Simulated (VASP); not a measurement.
# H6C2O in VASP: notebook

The runs below take H6C2O through single point, with PBE+D3(BJ).

Everything below comes from runs of VASP 6.6.1. Logs are shortened: lines on timing, memory, paths and dates and some standing lists are left out, and cuts for length are marked.

## Step 1: The cell of the first run

The cell holds a disordered packing, 36 atoms: a = 7.529 Å, b = 7.529 Å, c = 7.529 Å, α = 90.00°, β = 90.00°, γ = 90.00°.

## Step 2: Single point, PBE+D3(BJ)

Input file INCAR:

```
SYSTEM = H6C2O
PREC = Accurate
ENCUT = 520
EDIFF = 1E-6
ISMEAR = -1
SIGMA = 0.05
LREAL = Auto
LASPH = .True.
NELM = 120
ALGO = Normal
ISIF = 2
LWAVE = .False.
LCHARG = .False.
GGA = PE
IVDW = 12
NBANDS = 64
GGA_COMPAT = .False.
```

Input file KPOINTS:

```
regular mesh
0
Gamma
  1 1 1
  0 0 0
```

Input file POSCAR:

```
H6C2O
1.0
    7.5290720000      0.0000000000      0.0000000000
    0.0000000000      7.5290720000      0.0000000000
    0.0000000000      0.0000000000      7.5290720000
C O H
8 4 24
Direct
    0.3714003532     -0.0257933514      0.1557429654
    0.2687050941      0.1374007315      0.1033195060
    0.8788732529      0.0870359587      0.6299049870
    0.7348448786      0.2311838697      0.6715967121
    0.1410665219      0.7059834200      0.5484208412
    0.3404934898      0.6779852816      0.5634426128
    0.9943987785      0.5696718002      0.0052994579
    0.8159836963      0.5281261754      0.0816833735
    0.0874742598      0.0966785814      0.1553976373
    0.6149761883      0.2304799317      0.8347907949
    0.3955069097      0.5319911936      0.4492452722
    0.7776788428      0.3456202836      0.1203601188
    0.0349976730      0.2133596279      0.1474019640
    0.3436944155      0.2471088070      0.1963987062
    0.2897435434      0.1815495987     -0.0376407610
    0.5148443261     -0.0157124278      0.1309457527
    0.3553691610     -0.0451184422      0.3037824582
    0.3149126479     -0.1496465966      0.0926674629
    0.5689545803      0.3468953412      0.8249622264
    0.7995009212      0.3744551785      0.6529888411
    0.6119479267      0.2249679642      0.5816918738
    0.8858462238      0.0659975094      0.4945895059
    1.0111604724      0.1230563342      0.6624986453
    0.8568121011     -0.0342007621      0.7085999443
    0.5241549025      0.5237298833      0.4231464382
    0.4027056721      0.8004040870      0.5240486477
    0.3515572703      0.6229187342      0.7064084392
    0.1037312434      0.8068457839      0.6572655966
    0.1110495424      0.7569724396      0.4180462081
    0.0689992073      0.5762994430      0.5815059280
    0.7168479728      0.2972079428      0.0175586048
    0.8054644716      0.5924368900      0.2131471183
    0.7215895930      0.5684631519     -0.0065745154
    0.9923932192      0.7028754673     -0.0478013758
    1.1224225243      0.5587009926      0.0773534906
    1.0228617816      0.4872579250     -0.1200015088
```

Potentials or basis: VASP PAW PBE potentials, release 64 (C, O, H).

Started as:

```
cat potpaw_PBE.64/C/POTCAR potpaw_PBE.64/O/POTCAR potpaw_PBE.64/H/POTCAR > POTCAR
mpirun -np 1 vasp_gam > vasp.out
```

OUTCAR:

```text
SYSTEM = H6C2O
   PREC = Accurate
   ENCUT = 520
   EDIFF = 1E-6
   ISMEAR = -1
   LREAL = Auto
   LASPH = .True.
   NELM = 120
   ISIF = 2
   GGA = PE
   IVDW = 12
 IVDW          = 12

 ion  position               nearest neighbor table
   1  0.371  0.974  0.156-  16 1.10  18 1.13  17 1.13   2 1.50
   2  0.269  0.137  0.103-  15 1.12  14 1.22   9 1.45   1 1.50
   3  0.879  0.087  0.630-  22 1.03  23 1.06  24 1.10   4 1.57
   4  0.735  0.231  0.672-  21 1.15  20 1.19  10 1.52   3 1.57
   5  0.141  0.706  0.548-  29 1.08  30 1.14  28 1.15   6 1.52
   6  0.340  0.678  0.563-  26 1.08  27 1.16  11 1.46   5 1.52
   7  0.994  0.570  0.005-  34 1.08  35 1.11  36 1.15   8 1.49
   8  0.816  0.528  0.082-  33 1.02  32 1.10  12 1.43   7 1.49
   9  0.087  0.097  0.155-  13 0.97   2 1.45
  10  0.615  0.230  0.835-  19 0.95   4 1.52
  11  0.396  0.532  0.449-  25 0.99   6 1.46
  12  0.778  0.346  0.120-  31 0.97   8 1.43
  13  0.035  0.213  0.147-   9 0.97
  14  0.344  0.247  0.196-   2 1.22
  15  0.290  0.182  0.962-   2 1.12
  16  0.515  0.984  0.131-   1 1.10
  17  0.355  0.955  0.304-   1 1.13
[... 17 lines left out ...]
  35  0.122  0.559  0.077-   7 1.11
  36  0.023  0.487  0.880-   7 1.15

  LATTYP: Found a simple cubic cell.
 ALAT       =     7.5290720000

  Lattice vectors:

 A1 = (   7.5290720000,   0.0000000000,   0.0000000000)
 A2 = (   0.0000000000,   7.5290720000,   0.0000000000)
 A3 = (   0.0000000000,   0.0000000000,   7.5290720000)

Analysis of symmetry for initial positions (statically):
=====================================================================
 Subroutine PRICEL returns:
 Original cell was already a primitive cell.

 Routine SETGRP: Setting up the symmetry group for a
 simple cubic supercell.

 Subroutine GETGRP returns: Found  1 space group operations
 (whereof  1 operations were pure point group operations)
 out of a pool of 48 trial point group operations.

The static configuration has the point symmetry C_1 .

Analysis of symmetry for dynamics (positions and initial velocities):
=====================================================================
 Subroutine PRICEL returns:
 Original cell was already a primitive cell.

 Routine SETGRP: Setting up the symmetry group for a
 simple cubic supercell.

 Subroutine GETGRP returns: Found  1 space group operations
 (whereof  1 operations were pure point group operations)
 out of a pool of 48 trial point group operations.

The dynamic configuration has the point symmetry C_1 .
[... 147 lines left out ...]
   IBRION =     -1    ionic relax: 0-MD 1-quasi-New 2-CG
   NFREE  =      0    steps in history (QN), initial steepest desc. (CG)
   ISIF   =      2    stress and relaxation
   ISYM   =      2    0-nonsym 1-usesym 2-fastsym
   POTIM  = 0.5000    time-step for ionic-motion
   TEBEG  =    0.0;   TEEND  =   0.0 temperature during run
   PSTRESS=    0.0 pullay stress
   NELECT =      80.0000    total number of electrons
   NUPDOWN=      -1.0000    fix difference up-down
   EMIN   =  10.00;   EMAX   =-10.00  energy-range for DOS
   EFERMI =   0.00;   METHOD = LEGACY
   ISMEAR =    -1;   SIGMA  =   0.05  broadening in eV -4-tet -1-fermi 0-gaus
   EFERMI_NEDOS =   21; number of points for ismear=-14 and -15
   IALGO  =     38    algorithm
   IMIX   =      4    mixing-type and parameters
     AMIX     =   0.40;   BMIX     =  1.00
     AMIX_MAG =   1.60;   BMIX_MAG =  1.00
  volume/ion in A,a.u.               =      11.86        80.01
  Fermi-wavevector in a.u.,A,eV,Ry     =   0.936907  1.770498 11.943135  0.877796
  Thomas-Fermi vector in A             =   2.063965
   LORBIT       =      0    0 simple, 1 ext, 2 COOP (PROOUT), +10 PAW based schemes
   GGA     = PE    functional components
   LHFCALC =     F    Hartree Fock is set to
   AEXX    =    0.0000 exact exchange contribution
   IVDW    =    12    specifies the selected vdW correction
   LEPSILON=     F    determine dielectric tensor
   LRPA    =     F    only Hartree local field effects (RPA)
 non-spin polarized calculation
  energy-cutoff  :      520.00
  volume of cell :      426.80
 maximum number of plane-waves:      5730
 NGX is ok and might be reduce to    54

 number of electron      80.0000010 magnetization

 Free energy of the ion-electron system (eV)
  ---------------------------------------------------
  ext. energy  EPLUGINS =         0.00000000
  ---------------------------------------------------
  free energy    TOTEN  =      -185.83284913 eV

  energy without entropy =     -185.83284913  energy(sigma->0) =     -185.83284913

 E-fermi :  -1.8551     XC(G=0):  -6.1485

 val. band max:       -3.0883863198   @ k =   0.0000   0.0000   0.0000
 cond. band min:       1.3537799630   @ k =   0.0000   0.0000   0.0000
 fundamental gap:      4.4421662828
 Fermi energy:        -1.8550544090

 k-point     1 :       0.0000    0.0000    0.0000
  band No.  band energies     occupation
      1     -23.3135      2.00000
      2     -22.3352      2.00000
      3     -22.2837      2.00000
      4     -22.1475      2.00000
      5     -15.9767      2.00000
      6     -15.8668      2.00000
[... 44 lines left out ...]
     51       4.7796      0.00000
     52       4.8822      0.00000
 [bands above 52 left out]

------------------------ aborting loop because EDIFF is reached ----------------------------------------

 Edisp (eV)   -1.17998

 E8    (eV) :    -0.2571

  FORCE on cell =-STRESS in cart. coord.  units (eV):
  Direction    XX          YY          ZZ          XY          YZ          ZX
  --------------------------------------------------------------------------------------
  -------------------------------------------------------------------------------------
  Total      -4.43149    -3.02650    -0.93253    -3.00078    -0.94723     5.56035
  in kB     -16.63549   -11.36125    -3.50064   -11.26470    -3.55584    20.87316
  external pressure =      -10.50 kB  Pullay stress =        0.00 kB

 VOLUME and BASIS-vectors are now :
 -----------------------------------------------------------------------------
  energy-cutoff  :      520.00
  volume of cell :      426.80
      direct lattice vectors                 reciprocal lattice vectors
     7.529072000  0.000000000  0.000000000     0.132818493  0.000000000  0.000000000
     0.000000000  7.529072000  0.000000000     0.000000000  0.132818493  0.000000000
     0.000000000  0.000000000  7.529072000     0.000000000  0.000000000  0.132818493

 POSITION                                       TOTAL-FORCE (eV/Angst)
 -----------------------------------------------------------------------------------
      2.79630      7.33487      1.17260         0.010606     -1.403579      0.378946
      2.02310      1.03450      0.77790         1.657326      0.725875      1.928899
      6.61710      0.65530      4.74260        -1.810164      0.544755      3.204800
      5.53270      1.74060      5.05650        -1.230478      1.649574     -1.702567
      1.06210      5.31540      4.12910        -0.326114     -0.419469      1.490143
      2.56360      5.10460      4.24220        -0.663466     -2.341882      1.224159
[... 28 lines left out ...]
      0.92173      4.20650      0.58240        -0.742290     -0.161039      0.635223
      0.17213      3.66860      6.62557        -0.486502      0.414119      0.939980
 -----------------------------------------------------------------------------------
    total drift:                                0.011549     -0.020682     -0.009759

  FREE ENERGIE OF THE ION-ELECTRON SYSTEM (eV)
  ---------------------------------------------------
  free  energy   TOTEN  =      -187.0128288608 eV

  energy  without entropy=     -187.0128288607  energy(sigma->0) =     -187.01282886
```

OSZICAR:

```text
N       E                     dE             d eps       ncg     rms          rms(c)
DAV:   1     0.542697172571E+03    0.54270E+03   -0.38793E+04   128   0.109E+03
DAV:   2    -0.131891438211E+03   -0.67459E+03   -0.62877E+03   160   0.254E+02
DAV:   3    -0.202897782411E+03   -0.71006E+02   -0.70412E+02   168   0.879E+01
DAV:   4    -0.204513616306E+03   -0.16158E+01   -0.16110E+01   168   0.150E+01
DAV:   5    -0.204556314132E+03   -0.42698E-01   -0.42670E-01   168   0.225E+00    0.233E+01
DAV:   6    -0.188518143085E+03    0.16038E+02   -0.30262E+01   160   0.186E+01    0.113E+01
DAV:   7    -0.186271875538E+03    0.22463E+01   -0.50827E+00   152   0.784E+00    0.595E+00
DAV:   8    -0.185844648463E+03    0.42723E+00   -0.10889E+00   160   0.436E+00    0.123E+00
DAV:   9    -0.185823108296E+03    0.21540E-01   -0.14954E-01   176   0.176E+00    0.550E-01
DAV:  10    -0.185831303713E+03   -0.81954E-02   -0.33331E-02   144   0.731E-01    0.252E-01
DAV:  11    -0.185832466917E+03   -0.11632E-02   -0.50274E-03   152   0.334E-01    0.149E-01
DAV:  12    -0.185832915481E+03   -0.44856E-03   -0.27253E-03   144   0.261E-01    0.505E-02
DAV:  13    -0.185832883223E+03    0.32258E-04   -0.60923E-04   168   0.110E-01    0.373E-02
DAV:  14    -0.185832861235E+03    0.21988E-04   -0.20626E-04   144   0.573E-02    0.183E-02
DAV:  15    -0.185832850407E+03    0.10828E-04   -0.31569E-05   160   0.284E-02    0.607E-03
DAV:  16    -0.185832849397E+03    0.10102E-05   -0.95844E-06   168   0.150E-02    0.378E-03
DAV:  17    -0.185832849134E+03    0.26323E-06   -0.18613E-06   128   0.712E-03
   1 F= -.18701283E+03 E0= -.18701283E+03  d E =-.505659E-10
```

stdout:

```text
POSCAR found type information on POSCAR C O H
 POSCAR found :  3 types and      36 ions
 scaLAPACK will be used
 LDA part: xc-table for (Slater+PW92), standard interpolation
 POSCAR, INCAR and KPOINTS ok, starting setup
 FFT: planning ... GRIDC
 FFT: planning ... GRID_SOFT
 FFT: planning ... GRID
 WAVECAR not read
 entering main loop
```

Wall time 64 s (1 thread of Intel Xeon 8481C, shared host); peak memory 0.38 GiB.

Results:

```yaml
Free_energy: -187.0128 eV
Pressure: -1.0 GPa
Largest_force: 3.773 eV/Å
Band_gap_on_the_k_mesh: 4.44 eV
Dispersion_energy_per_atom: -0.033 eV
```

Forces in eV/Å, atoms in the order of the input:
```
C    0.011 -1.404  0.379
C    1.657  0.726  1.929
C   -1.810  0.545  3.205
C   -1.230  1.650 -1.703
C   -0.326 -0.419  1.490
C   -0.663 -2.342  1.224
C    1.645 -1.044 -2.190
C    1.883 -1.344  2.981
O    1.260  0.947 -0.608
O    2.345 -1.503  0.097
O    0.109 -0.090 -0.478
O    0.978  0.148  1.081
H   -1.320  0.280  0.102
H   -1.715 -1.027 -1.416
H   -0.470 -0.398  0.478
H   -0.084 -0.026 -0.213
H    0.050  0.173 -0.893
H    0.459  0.668  0.217
H   -1.023  1.313 -0.072
H   -0.890 -1.856  0.482
H    1.872 -0.115 -0.466
H   -0.428 -0.635 -2.440
H    1.111  0.878  0.715
H   -0.350 -0.122 -0.390
H   -0.786  0.519  0.437
H    0.862  0.560  0.445
H    0.799  1.231 -0.974
H    0.255 -0.911 -1.186
H   -0.579  0.174 -0.489
H    0.464  1.126 -0.518
H   -0.213 -0.752 -0.642
H   -0.279  0.455 -0.308
H   -2.302  1.527 -1.818
H   -0.064  0.815 -0.035
H   -0.742 -0.161  0.635
H   -0.487  0.414  0.940
```

Stress tensor (GPa, compression positive):
```
-1.66 -1.13  2.09
-1.13 -1.14 -0.36
 2.09 -0.36 -0.35
```

Caveat: the k points lie up to 0.83 Å⁻¹ apart.

## Step 3: Single point, PBE+D3(BJ)

Input file INCAR:

```
SYSTEM = H6C2O
  PREC = Accurate
  ENCUT = 520
  EDIFF = 1E-6
  ISMEAR = -1
  SIGMA = 0.05
  LREAL = Auto
  LASPH = .TRUE.
  NELM = 120
  ALGO = Normal
  ISIF = 2
  LWAVE = .FALSE.
  LCHARG = .FALSE.
  GGA = PE
  IVDW = 12
  NBANDS = 64
  GGA_COMPAT = .FALSE.
```

Input file KPOINTS:

```
Automatic mesh
0
G
  1 1 1
  0 0 0
```

Input file POSCAR:

```
H6C2O
1.0
    7.5290720000      0.0000000000      0.0000000000
    0.0000000000      7.5290720000      0.0000000000
    0.0000000000      0.0000000000      7.5290720000
C O H
8 4 24
Direct
    0.3713073802      0.0057244771      0.1068923235
    0.2268407049      0.1202273003      0.0628895566
    0.8884760300      0.0776191276      0.5944955766
    0.7126641902      0.1880842686      0.6580757894
    0.1377991869      0.6653276792      0.5975636838
    0.3074748123      0.5761400608      0.5522194502
    0.9592417233      0.6112307068      0.0829451491
    0.7617406235      0.5416736618      0.0731431443
    0.0999591982      0.1045015906      0.2044076614
    0.6877740046      0.2077546874      0.8454295563
    0.3027331921      0.5005796199      0.3864885340
    0.7090382454      0.3831547899      0.1690779421
    0.0175320411      0.2081929885      0.1890139980
    0.2806189129      0.2775906513      0.0788012122
    0.1731820336      0.1127894646     -0.0732228354
    0.4896619397      0.0423425357      0.0363789854
    0.3914957912      0.0152874086      0.2504159875
    0.3632187340     -0.1499122335      0.0824802844
    0.6863262830      0.3336533374      0.8692837577
    0.6891021895      0.3119906411      0.5935791290
    0.5972582013      0.1098541759      0.6055859208
    0.9886344559      0.1351693808      0.5180585336
    0.9525343894      0.0458887895      0.7307275053
    0.8523095542     -0.0407221501      0.5027711250
    0.4207955509      0.4670827959      0.3363229891
    0.3831680717      0.6903772470      0.5402790676
    0.3618374217      0.4823834863      0.6556053654
    0.1304808880      0.7316970803      0.7465860334
    0.1145293869      0.7468251067      0.4936996219
    0.0464200635      0.5519272495      0.6094110934
    0.7604124386      0.2724372937      0.1042359536
    0.6849848162      0.6641854401      0.1320614280
    0.7256671207      0.5485005323     -0.0737142639
    0.9858452675      0.7277523711     -0.0027759065
    0.9902946870      0.6158395085      0.2202661895
    1.0412172974      0.5156943645      0.0079956733
```

Potentials or basis: VASP PAW PBE potentials, release 64 (C, O, H).

Started as:

```
cat potpaw_PBE.64/C/POTCAR potpaw_PBE.64/O/POTCAR potpaw_PBE.64/H/POTCAR > POTCAR
mpirun -np 1 vasp_gam > vasp.out
```

It took 100 s on 1 thread of Intel Xeon 8481C, shared host; peak memory 0.38 GiB.

The run converged. Its results:

| Quantity | Value |
| --- | --- |
| Free energy | -185.9738 eV |
| Pressure | -1.1 GPa |
| Largest force | 5.906 eV/Å |
| Band gap on the k mesh | 4.46 eV |
| Dispersion energy per atom | -0.033 eV |

Forces on the atoms (eV/Å):
```
C    1.882 -3.823  0.388
C   -0.552  4.390  0.528
C   -2.151 -1.089  2.330
C    0.016 -2.197 -1.621
C   -0.845 -2.710  5.179
C    1.428 -0.309  1.864
C   -1.034 -1.964 -1.788
C   -0.332  3.085 -0.161
O   -1.679  0.872 -0.707
O    0.532 -0.459 -0.096
O   -0.153 -1.621 -2.501
O    1.446 -0.734 -1.350
H    0.722 -1.029  0.428
H   -0.607 -2.541 -0.638
H   -0.243 -0.280  0.107
H    0.755  0.310 -0.277
H    0.353  0.113  0.159
H   -0.589  1.962  0.086
H   -0.104  0.356  0.027
H    0.528  1.202 -0.504
H    0.368 -0.028  0.441
H    1.179  1.780 -0.902
H   -0.580 -0.460 -1.582
H    0.107  0.853  1.651
H   -0.869  0.398  0.785
H    2.672  1.723  0.304
H   -0.361  0.494 -0.250
H    0.593 -0.870 -2.937
H   -1.292  2.451 -2.262
H   -0.934  0.384 -0.271
H   -0.939  1.795  0.916
H    0.323 -1.876 -0.463
H   -0.154 -0.551  0.773
H   -0.687  0.325  0.861
H    0.900  0.459  0.883
H    0.302 -0.411  0.600
```

Stress tensor (GPa, compression positive):
```
 1.63  0.75  1.53
 0.75 -3.00 -1.99
 1.53 -1.99 -1.97
```

Levels at points of the mesh, in eV from the valence-band top:
```tsv
k point	band 38	band 39	band 40	band 41	band 42	band 43
(0.00, 0.00, 0.00)	-0.67	-0.15	0.00	4.46	5.56	5.95
```

Caveat: the k points lie up to 0.83 Å⁻¹ apart; the atoms stand as in a frame of molecular dynamics.
